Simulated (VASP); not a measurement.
# Al16Zn8O33 (a cell with a defect) in VASP: single point with PBEsol

Aim: the single point of Al16Zn8O33 (a cell with a defect) with PBEsol.

Program: VASP 6.6.1. These are calculated values, not measurements. Logs are shortened: lines on timing, memory, paths and dates and some standing lists are left out, and cuts for length are marked.

### Step 1. The cell of the first run

The cell holds a defect, 57 atoms: a = 8.091 Å, b = 8.091 Å, c = 8.091 Å, α = 90.00°, β = 90.00°, γ = 90.00°.

### Step 2. Single point, PBEsol

Input file INCAR:

```
PREC     = Accurate       # precision mode
ENCUT    = 520            # plane-wave cutoff, eV
EDIFF    = 1E-6           # SCF threshold, eV
ISMEAR   = -1             # smearing method
SIGMA    = 0.05           # smearing width, eV
LREAL    = Auto         
LASPH    = True           # aspherical terms in the spheres
NELM     = 120            # most SCF steps
ALGO     = Normal         # electronic algorithm
ISIF     = 2              # what is computed and relaxed
LWAVE    = False          # write WAVECAR
LCHARG   = True           # write CHGCAR
GGA      = PS             # functional
LELF     = True           # ELF
LVHAR    = True         
ISYM     = 0            
NBANDS   = 205            # bands
GGA_COMPAT= False
```

Input file KPOINTS:

```
Automatic mesh
0
Gamma
  1 1 1
  0.25 0.25 0.25
```

Input file POSCAR:

```
Al16Zn8O33
1.0
    8.0908070000      0.0000000000      0.0000000000
    0.0000000000      8.0908070000      0.0000000000
    0.0000000000      0.0000000000      8.0908070000
Zn Al O
8 16 33
Direct
    0.8725500000      0.3750230000      0.3742150000
    0.3459610000      0.8940800000      0.3425160000
    0.3777760000      0.3750650000      0.8689580000
    0.1214170000      0.1240770000      0.1177950000
    0.8794450000      0.8793590000      0.8758400000
    0.6255100000      0.6219550000      0.1316680000
    0.6266720000      0.1193740000      0.6231310000
    0.1348630000      0.6218000000      0.6219560000
    0.5011890000      0.0009040000      0.0013400000
    0.7493190000      0.2497750000      0.9969210000
    0.7539340000      0.0002190000      0.2502280000
    0.9976510000      0.4984060000      0.9941540000
    0.2475620000      0.7458430000      0.9945310000
    0.0049170000      0.0010490000      0.4975670000
    0.4961680000      0.4860810000      0.4923170000
    0.2479120000      0.2461190000      0.4961790000
    0.2466340000      0.4921820000      0.2430970000
    0.4996440000      0.2459570000      0.2442510000
    0.7664800000      0.7541230000      0.5051410000
    0.2537870000      0.0002030000      0.7503240000
    0.7505850000      0.5002270000      0.7471220000
    0.9981060000      0.7458810000      0.2440250000
    0.0004670000      0.2497860000      0.7457950000
    0.5084670000      0.7539160000      0.7629760000
    0.5164690000      0.0140140000      0.2335160000
    0.7367560000      0.2349980000      0.2338980000
    0.5144680000      0.2355910000      0.0098180000
    0.7382130000      0.0139660000      0.0143540000
    0.0105060000      0.5093410000      0.2306390000
    0.2273320000      0.7288610000      0.2238150000
    0.0114880000      0.7322760000      0.0079100000
    0.2341520000      0.5093350000      0.0069190000
    0.0179380000      0.0140070000      0.7346570000
    0.2375060000      0.2349930000      0.7332230000
    0.0135160000      0.2357450000      0.5109780000
    0.2371320000      0.0140270000      0.5129480000
    0.2626470000      0.2552800000      0.2592300000
    0.4823170000      0.4725780000      0.2528860000
    0.4864840000      0.2566920000      0.4828200000
    0.2568360000      0.4729220000      0.4788980000
    0.5126210000      0.5209300000      0.7266650000
    0.7465280000      0.7332520000      0.7430990000
    0.5470120000      0.8072950000      0.5436310000
    0.7304830000      0.5208920000      0.5092080000
    0.7652730000      0.7642590000      0.2667770000
    0.9899950000      0.9825660000      0.2598960000
    0.9946670000      0.7623300000      0.4837940000
    0.7776040000      0.9925960000      0.4852090000
    0.7630590000      0.2648060000      0.7595640000
    0.9867170000      0.4848120000      0.7579990000
    0.9844340000      0.2628550000      0.9808900000
    0.7614470000      0.4848000000      0.9832590000
    0.2702650000      0.7641630000      0.7615130000
    0.4888130000      0.9923570000      0.7739610000
    0.4872890000      0.7622420000      0.9911490000
    0.2634600000      0.9825060000      0.9863540000
    0.4495080000      0.7014260000      0.4427690000
```

Potentials or basis: VASP PAW PBE potentials, release 64 (Zn, Al, O).

Launch:

```bash
cat potpaw_PBE.64/Zn/POTCAR potpaw_PBE.64/Al/POTCAR potpaw_PBE.64/O/POTCAR > POTCAR
mpirun -np 1 vasp_std > vasp.out
```

OUTCAR:

```text
PREC = Accurate
   ENCUT = 520
   EDIFF = 1E-6
   ISMEAR = -1
   LREAL = Auto
   LASPH = True
   NELM = 120
   ISIF = 2
   GGA = PS
   ISYM = 0

 ion  position               nearest neighbor table
   1  0.873  0.375  0.374-  29 1.94  26 1.94  35 1.95  44 1.98
   2  0.346  0.894  0.343-  36 1.90  25 1.90  30 1.91  57 1.95  43 2.41  14 3.15   9 3.15  22 3.16
                            13 3.16
   3  0.378  0.375  0.869-  32 1.94  34 1.94  27 1.95  41 1.98
   4  0.121  0.124  0.118-  51 1.93  37 1.93  46 1.94  56 1.94
   5  0.879  0.879  0.876-  31 1.92  42 1.93  33 1.94  28 1.94
   6  0.626  0.622  0.132-  38 1.94  45 1.95  55 1.96  52 1.97
   7  0.627  0.119  0.623-  48 1.95  54 1.95  39 1.95  49 1.95
   8  0.135  0.622  0.622-  40 1.94  53 1.95  47 1.96  50 1.97
   9  0.501  0.001  0.001-  54 1.84  25 1.89  27 1.90  28 1.92  56 1.93  55 1.94  24 2.78  18 2.79
                            10 2.84  20 2.85  11 2.87  13 2.91   2 3.15
  10  0.749  0.250  0.997-  27 1.91  52 1.91  51 1.91  28 1.92  26 1.92  49 1.93  12 2.84  18 2.84
                             9 2.84  21 2.86  23 2.87  11 2.88
  11  0.754  0.000  0.250-  26 1.91  48 1.91  28 1.92  45 1.92  46 1.92  25 1.93  14 2.85  22 2.85
                            18 2.86  19 2.87   9 2.87  10 2.88
  12  0.998  0.498  0.994-  31 1.90  51 1.91  50 1.92  52 1.92  29 1.92  32 1.92  21 2.83  10 2.84
                            23 2.84  22 2.85  13 2.85  17 2.85
[... 27 lines left out ...]
  28  0.738  0.014  0.014-  10 1.92  11 1.92   9 1.92   5 1.94
  29  0.011  0.509  0.231-  17 1.92  12 1.92  22 1.92   1 1.94
  30  0.227  0.729  0.224-  22 1.87  13 1.87   2 1.91  17 1.93
[... 10 lines left out ...]
  41  0.513  0.521  0.727-  24 1.91  15 1.92  21 1.94   3 1.98
  42  0.747  0.733  0.743-  21 1.89   5 1.93  19 1.94  24 1.94
  43  0.547  0.807  0.544-  57 1.42  24 1.85  19 1.85   2 2.41  15 2.66
  44  0.730  0.521  0.509-  19 1.91  15 1.92  21 1.94   1 1.98
  45  0.765  0.764  0.267-  22 1.90  11 1.92  19 1.93   6 1.95
  46  0.990  0.983  0.260-  11 1.92  22 1.92  14 1.93   4 1.94
  47  0.995  0.762  0.484-  19 1.86  14 1.94  22 1.94   8 1.96
  48  0.778  0.993  0.485-  14 1.84  11 1.91  19 1.94   7 1.95
  49  0.763  0.265  0.760-  21 1.91  10 1.93  23 1.93   7 1.95
  50  0.987  0.485  0.758-  23 1.91  12 1.92  21 1.92   8 1.97
  51  0.984  0.263  0.981-  23 1.91  10 1.91  12 1.91   4 1.93
  52  0.761  0.485  0.983-  10 1.91  12 1.92  21 1.92   6 1.97
  53  0.270  0.764  0.762-  13 1.90  20 1.92  24 1.93   8 1.95
  54  0.489  0.992  0.774-   9 1.84  20 1.91  24 1.94   7 1.95
  55  0.487  0.762  0.991-  24 1.86   9 1.94  13 1.94   6 1.96
  56  0.263  0.983  0.986-  20 1.92  13 1.92   9 1.93   4 1.94
  57  0.450  0.701  0.443-  43 1.42  15 1.83   2 1.95  19 2.65

IMPORTANT INFORMATION: All symmetrisations will be switched off!
NOSYMM: (Re-)initialisation of all symmetry stuff for point group C_1.

----------------------------------------------------------------------------------------

                                     Primitive cell

  volume of cell :     529.6336

  direct lattice vectors                    reciprocal lattice vectors
     8.090807000  0.000000000  0.000000000     0.123597065  0.000000000  0.000000000
     0.000000000  8.090807000  0.000000000     0.000000000  0.123597065  0.000000000
     0.000000000  0.000000000  8.090807000     0.000000000  0.000000000  0.123597065

  length of vectors
     8.090807000  8.090807000  8.090807000     0.123597065  0.123597065  0.123597065

  position of ions in fractional coordinates (direct lattice)
     0.872550000  0.375023000  0.374215000
     0.345961000  0.894080000  0.342516000
     0.377776000  0.375065000  0.868958000
     0.121417000  0.124077000  0.117795000
     0.879445000  0.879359000  0.875840000
     0.625510000  0.621955000  0.131668000
[... 49 lines left out ...]
     0.263460000  0.982506000  0.986354000
     0.449508000  0.701426000  0.442769000

  ion indices of the primitive-cell ions
   primitive index   ion index
                 1           1
                 2           2
                 3           3
                 4           4
                 5           5
                 6           6
[... 49 lines left out ...]
                56          56
                57          57

----------------------------------------------------------------------------------------

 KPOINTS: Automatic mesh

Automatic generation of k-mesh.
 Grid dimensions read from file:
 generate k-points for:    1    1    1

 Generating k-lattice:

  Cartesian coordinates                     Fractional coordinates (reciprocal lattice)
     0.123597065  0.000000000  0.000000000     1.000000000  0.000000000  0.000000000
     0.000000000  0.123597065  0.000000000     0.000000000  1.000000000  0.000000000
     0.000000000  0.000000000  0.123597065     0.000000000  0.000000000  1.000000000

  Length of vectors
     0.123597065  0.123597065  0.123597065

  Shift w.r.t. Gamma in fractional coordinates (k-lattice)
     0.250000000  0.250000000  0.250000000

 Subroutine IBZKPT returns following result:
 ===========================================

 Found      4 irreducible k-points:

 Following reciprocal coordinates:
            Coordinates               Weight
  0.250000  0.250000  0.250000      2.000000
 -0.250000  0.250000  0.250000      2.000000
 -0.250000 -0.250000  0.250000      2.000000
  0.250000 -0.250000  0.250000      2.000000
   k-points           NKPTS =      4   k-points in BZ     NKDIM =      4   number of bands    NBANDS=    205
   number of dos      NEDOS =    301   number of ions     NIONS =     57
   total plane-waves  NPLWV = 216000
   dimension x,y,z NGX =    60 NGY =   60 NGZ =   60
   dimension x,y,z NGXF=   120 NGYF=  120 NGZF=  120
   ions per type =               8  16  33
   NGX,Y,Z   is equivalent  to a cutoff of  12.33, 12.33, 12.33 a.u.
   NGXF,Y,Z  is equivalent  to a cutoff of  24.66, 24.66, 24.66 a.u.
 SYSTEM =  unknown system
   PREC   = accura    normal or accurate (medium, high low for compatibility)
   ISTART =      0    job   : 0-new  1-cont  2-samecut
   ICHARG =      2    charge: 1-file 2-atom 10-const
   ISPIN  =      1    spin polarized calculation?
   LNONCOLLINEAR =      F non collinear calculations
   LSORBIT =      F    spin-orbit coupling
   LASPH  =      T    aspherical Exc in radial PAW
   ENCUT  =  520.0 eV  38.22 Ry    6.18 a.u.  15.04 15.04 15.04*2*pi/ulx,y,z
   NELM   =    120;   NELMIN=  2; NELMDL= -5     # of ELM steps
   EDIFF  = 0.1E-05   stopping-criterion for ELM
   LREAL  =      T    real-space projection
   EDIFFG = 0.1E-04   stopping-criterion for IOM
   NSW    =      0    number of steps for IOM
   IBRION =     -1    ionic relax: 0-MD 1-quasi-New 2-CG
   NFREE  =      0    steps in history (QN), initial steepest desc. (CG)
   ISIF   =      2    stress and relaxation
   ISYM   =      0    0-nonsym 1-usesym 2-fastsym
   POTIM  = 0.5000    time-step for ionic-motion
   TEBEG  =    0.0;   TEEND  =   0.0 temperature during run
   PSTRESS=    0.0 pullay stress
   NELECT =     342.0000    total number of electrons
   NUPDOWN=      -1.0000    fix difference up-down
   EMIN   =  10.00;   EMAX   =-10.00  energy-range for DOS
   EFERMI =   0.00;   METHOD = LEGACY
   ISMEAR =    -1;   SIGMA  =   0.05  broadening in eV -4-tet -1-fermi 0-gaus
   EFERMI_NEDOS =   21; number of points for ismear=-14 and -15
   IALGO  =     38    algorithm
   IMIX   =      4    mixing-type and parameters
     AMIX     =   0.40;   BMIX     =  1.00
     AMIX_MAG =   1.60;   BMIX_MAG =  1.00
  volume/ion in A,a.u.               =       9.29        62.70
  Fermi-wavevector in a.u.,A,eV,Ry     =   1.415006  2.673974 27.242166  2.002243
  Thomas-Fermi vector in A             =   2.536490
   LORBIT       =      0    0 simple, 1 ext, 2 COOP (PROOUT), +10 PAW based schemes
   GGA     = PS    functional components
   LHFCALC =     F    Hartree Fock is set to
   AEXX    =    0.0000 exact exchange contribution
   IVDW    =     0    specifies the selected vdW correction
   LEPSILON=     F    determine dielectric tensor
   LRPA    =     F    only Hartree local field effects (RPA)
 non-spin polarized calculation
  energy-cutoff  :      520.00
  volume of cell :      529.63
 maximum number of plane-waves:     14300
   NGX = 31   NGY = 31   NGZ = 31

 number of electron     342.0000003 magnetization

 Free energy of the ion-electron system (eV)
  ---------------------------------------------------
  ext. energy  EPLUGINS =         0.00000000
  ---------------------------------------------------
  free energy    TOTEN  =      -398.34104022 eV

  energy without entropy =     -398.34104022  energy(sigma->0) =     -398.34104022

 E-fermi :   6.1445     XC(G=0): -11.7599

 val. band max:        4.8728501708   @ k =   0.2500   0.2500   0.2500
 cond. band min:       9.2307277926   @ k =   0.2500   0.2500   0.2500
 fundamental gap:      4.3578776218
 Fermi energy:         6.1444879615

 k-point     1 :       0.2500    0.2500    0.2500
  band No.  band energies     occupation
      1     -17.2948      2.00000
      2     -14.5698      2.00000
      3     -14.2572      2.00000
      4     -14.2359      2.00000
      5     -14.0556      2.00000
      6     -13.7340      2.00000
[... 733 lines left out ...]
    182      12.4112      0.00000
    183      12.4384      0.00000
 [bands above 183 left out]

------------------------ aborting loop because EDIFF is reached ----------------------------------------

  FORCE on cell =-STRESS in cart. coord.  units (eV):
  Direction    XX          YY          ZZ          XY          YZ          ZX
  --------------------------------------------------------------------------------------
  -------------------------------------------------------------------------------------
  Total       12.9440110     14.6768929     12.8908794      6.0167489      5.9441568      3.8756715
  in kB       39.1565059     44.3985905     38.9957792     18.2010711     17.9814752     11.7241676
  external PRESSURE =      40.8502919 kB  Pullay stress =       0.0000000 kB

 VOLUME and BASIS-vectors are now :
 -----------------------------------------------------------------------------
  energy-cutoff  :      520.00
  volume of cell :      529.63
      direct lattice vectors                 reciprocal lattice vectors
     8.090807000  0.000000000  0.000000000     0.123597065  0.000000000  0.000000000
     0.000000000  8.090807000  0.000000000     0.000000000  0.123597065  0.000000000
     0.000000000  0.000000000  8.090807000     0.000000000  0.000000000  0.123597065

 POSITION                                       TOTAL-FORCE (eV/Angst)
 -----------------------------------------------------------------------------------
      7.05963      3.03424      3.02770         0.003077      0.013469      0.025117
      2.79910      7.23383      2.77123         0.009168      0.023383      0.005383
      3.05651      3.03458      7.03057         0.025443      0.011599      0.005568
      0.98236      1.00388      0.95306        -0.010936     -0.010930     -0.011110
      7.11542      7.11472      7.08625         0.001468      0.015539      0.005113
      5.06088      5.03212      1.06530        -0.011301     -0.005304     -0.004066
[... 49 lines left out ...]
      2.13160      7.94927      7.98040         0.044202     -0.027467     -0.022518
      3.63688      5.67510      3.58236        -0.155155     -0.218458     -0.149371
 -----------------------------------------------------------------------------------
    total drift:                                0.003506      0.004620     -0.008682

  FREE ENERGIE OF THE ION-ELECTRON SYSTEM (eV)
  ---------------------------------------------------
  free  energy   TOTEN  =      -398.3410402180 eV

  energy  without entropy=     -398.3410402180  energy(sigma->0) =     -398.34104022
```

It took 30 min on 1 thread of Oxide Virtual Turin-like, shared host; peak memory 0.62 GiB.

Results:

```yaml
Free_energy: -398.3410 eV
Pressure: 4.1 GPa
Largest_force: 0.307 eV/Å
Band_gap_on_the_k_mesh: 4.36 eV
```

Forces on the atoms (eV/Å):
```
Zn   0.003  0.013  0.025
Zn   0.009  0.023  0.005
Zn   0.025  0.012  0.006
Zn  -0.011 -0.011 -0.011
Zn   0.001  0.016  0.005
Zn  -0.011 -0.005 -0.004
Zn  -0.015 -0.027 -0.012
Zn  -0.003 -0.002 -0.008
Al   0.009 -0.012  0.005
Al  -0.005 -0.007 -0.006
Al  -0.014 -0.001  0.006
Al  -0.001 -0.003  0.005
Al   0.026  0.003 -0.006
Al   0.004 -0.020  0.008
Al   0.011  0.022  0.008
Al   0.020 -0.010  0.009
Al   0.019  0.018  0.013
Al   0.008 -0.012  0.018
Al  -0.020 -0.004 -0.009
Al   0.011 -0.004 -0.011
Al  -0.011 -0.002 -0.020
Al  -0.008  0.003  0.029
Al  -0.001 -0.007 -0.002
Al   0.001 -0.003 -0.016
O    0.040  0.036 -0.047
O   -0.022 -0.024 -0.022
O    0.012 -0.035  0.019
O   -0.042  0.029  0.035
O    0.022  0.022 -0.053
O   -0.041 -0.044 -0.036
O    0.033 -0.045  0.039
O   -0.049  0.022  0.028
O    0.030  0.032 -0.052
O   -0.025 -0.023 -0.021
O    0.018 -0.036  0.009
O   -0.047  0.030  0.036
O    0.013  0.017  0.018
O   -0.022 -0.017  0.032
O   -0.035  0.041 -0.031
O    0.029 -0.017 -0.024
O    0.015  0.022 -0.044
O   -0.010 -0.013 -0.011
O    0.165  0.137  0.166
O   -0.046  0.022  0.018
O    0.026  0.017  0.016
O   -0.016 -0.028  0.040
O   -0.013  0.049 -0.036
O    0.040 -0.015 -0.017
O    0.028  0.032  0.026
O   -0.018 -0.022  0.044
O   -0.026  0.053 -0.023
O    0.047 -0.026 -0.021
O    0.016  0.012  0.020
O   -0.021 -0.008  0.042
O   -0.037  0.043 -0.015
O    0.044 -0.027 -0.023
O   -0.155 -0.218 -0.149
```

Caveat: the PAW data sets were made with another functional, which shifts forces and pressure a little.
